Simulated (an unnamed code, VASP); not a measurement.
# Two plane-wave programs on ZnCdTeS4

```
CELL_PARAMETERS angstrom
3.95727 0.00000 0.00000
-1.97864 3.42710 0.00000
0.00000 0.00000 11.78510
ATOMIC_POSITIONS crystal
Zn 0.33333 0.66667 0.04887
Cd 0.66667 0.33333 0.33878
Te 0.33333 0.66667 0.65673
S 0.66667 0.33333 0.77986
S 0.33333 0.66667 0.25638
S 0.00000 0.00000 0.99454
S 0.00000 0.00000 0.52184
```

Alike in both runs: functional PBE; k mesh 12 × 12 × 4; occupations gaussian, width 0.1 eV; no spin polarisation.

The unnamed code relaxed the structure, and its values are those at the end. VASP's run is a single point on that final structure, the one shown.

|  | VASP | unnamed code |
| --- | --- | --- |
| version | VASP 6.6.1 | unnamed code |
| potentials or method | VASP PAW PBE potentials, release 64 (Zn, Cd, Te, S) | scalar-relativistic, plane waves, PAW |
| plane-wave cutoff (eV) | 500 | 420 |
| valence electrons in the cell | 54 | 72 |

```csv
,VASP,unnamed code,unnamed code less VASP
gap on the k mesh at the Fermi level (eV),none,none,-
pressure (GPa),0.0,0.0,-0.06
rms of the force components (eV/Å),0.012,0.001,-0.0116
```

A gap of «none» marks a metal or a gap that the smearing closes. VASP's potentials hold 54 valence electrons a cell and the unnamed code's 72, so a difference there can come from the potentials and not from the codes.

Spin-orbit coupling is off throughout.

How long it took:

|  | unnamed code | VASP |
| --- | --- | --- |
| wall time | 6.8 min | not given |
| run on | 1 thread | 1 core |
| processor | Arm Neoverse V2 | virtual AMD Turin |
| launch command | `dft run input.yaml --threads 1 --pin off --max-ram 2560MiB --backend cpu --events-out ev --progress --plain --runs-dir out` | `mpirun -np 1 vasp_std > vasp.out` |

Each time is that of a single run on a host shared with other jobs, which can slow it. The unnamed code's time covers its whole relaxation, of 8 steps. The unnamed code was a development build.
